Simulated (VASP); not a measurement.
Write the native input for VASP 6.6.1 that does the following.

```yaml
Task: single point
Functional: PBE
Potentials_or_basis: VASP PAW PBE potentials, release 64 (In_d, P, Al)
Cutoff: 400 eV
k_mesh: 1 × 1 × 1, shifted
Occupations: fermi-dirac, width 0.01 eV
Spin: collinear spin
Fixed_moment: 1 μB
Dipole_correction: no
Further_INCAR_settings: LREAL = Auto; ALGO = Normal; EDIFF = 1e-06; NBANDS = 172
```

The structure of AlIn16P16 (a cell with a defect) lies in POSCAR:

```
AlIn16P16
1.0
   -5.9082634700      5.9082634700     -5.9082634700
    5.9082634700      5.9082634700      5.9082634700
    5.9082634700     -5.9082634700     -5.9082634700
In P Al
16 16 1
Direct
   -0.0012138931      0.0052294553      0.0004598644
   -0.0010145959      0.2447402705      0.7588943050
   -0.0013333021      0.4421705317      0.5008458941
   -0.0006760870      0.7568508958      0.2443186576
    0.2697656440      0.0254046728      0.7686962545
    0.2615529094      0.2502749763      0.4994008840
    0.2405624778      0.5023965189      0.2476176811
    0.2465468927      0.7542058716     -0.0031747061
    0.5010493379      0.0103464411      0.5001254624
    0.5056743856      0.2613987186      0.2560821818
    0.4970183735      0.5076605021     -0.0016394834
    0.4914494783      0.7546383168      0.7499993903
    0.7368360470     -0.0129126774      0.2372456826
    0.7559055250      0.2598084882      0.0051521061
    0.7514263747      0.5068187997      0.7491896769
    0.7251992098      0.7543361129      0.4982058628
   -0.0018330259     -0.0085557288      0.7472802326
   -0.0008322242      0.1973852395      0.4980131666
   -0.0019536197      0.5075316149      0.2652664371
   -0.0010328754      0.7559211810     -0.0027331212
    0.2518712998      0.0010796743      0.5029237466
    0.2510938294      0.2564862768      0.2494074625
    0.2460741650      0.5041906163     -0.0005764807
    0.2330452944      0.7464803360      0.7385751367
    0.4978762398      0.0058031434      0.2476799668
    0.5140237932      0.2708311009      0.0138457773
    0.5003965234      0.5073250398      0.7493185642
    0.4812734765      0.7558249599      0.4987950377
    0.7464788973      0.0039465911     -0.0025720755
    0.7518889472      0.2572415749      0.7521748180
    0.7636166740      0.5121103714      0.5035531193
    0.7462807849      0.7473893171      0.2510000625
   -0.0030433646      0.7196974241      0.5099616859
```

The input as run:

INCAR

```
SYSTEM = AlIn16P16
ALGO = Normal
EDIFF = 1E-6
ENCUT = 400
GGA = PE
GGA_COMPAT = .False.
ISIF = 2
ISMEAR = -1
ISPIN = 2
LASPH = .True.
LCHARG = .False.
LORBIT = 11
LREAL = Auto
LWAVE = .False.
MAGMOM = 0.01 0.01 0.06 0.02 0.03 0.01 0 0 0.01 0 0.01 0 0.01 0 0 0.03 0.02 0.09 0.03 0.02 0.03 0 0 0.02 0 0.02 0 0.03 0 0 0.02 0.03 0.01
NBANDS = 172
NELM = 200
NUPDOWN = 1.0
PREC = Accurate
SIGMA = 0.01
```

KPOINTS

```
Automatic mesh
0
Gamma
  1 1 1
  0.25 0.25 0.25
```

Potentials or basis: VASP PAW PBE potentials, release 64 (In_d, P, Al).

The run is started by

```console
$ cat potpaw_PBE.64/In_d/POTCAR potpaw_PBE.64/P/POTCAR potpaw_PBE.64/Al/POTCAR > POTCAR
$ mpirun -np 1 vasp_std > vasp.out
```

It gave:

* Pressure: 3.4 GPa
* Largest force: 0.017 eV/Å
* Net moment: 1.00 μB per cell
* Site moments: In +0.01, +0.09, +0.03, +0.04, +0.00 (each value once); P +0.02, +0.07, +0.01, +0.00 (each value once); Al +0.01 μB
* Valence electrons inside the program's atomic spheres: In 11.47, 11.44, 11.48, 11.49, 11.46 (each value once); P 2.51, 2.54, 2.52, 2.50 (each value once); Al 0.80

Caveat: the k points lie up to 0.75 Å⁻¹ apart; the total moment is fixed, so each spin has its own Fermi level and the state may be an excited one.

Run time: 7.5 min on 1 thread of Intel(R) Xeon(R) Platinum 8375C CPU @ 2.90GHz (Ice Lake) (shared host), peak memory 1 GiB.
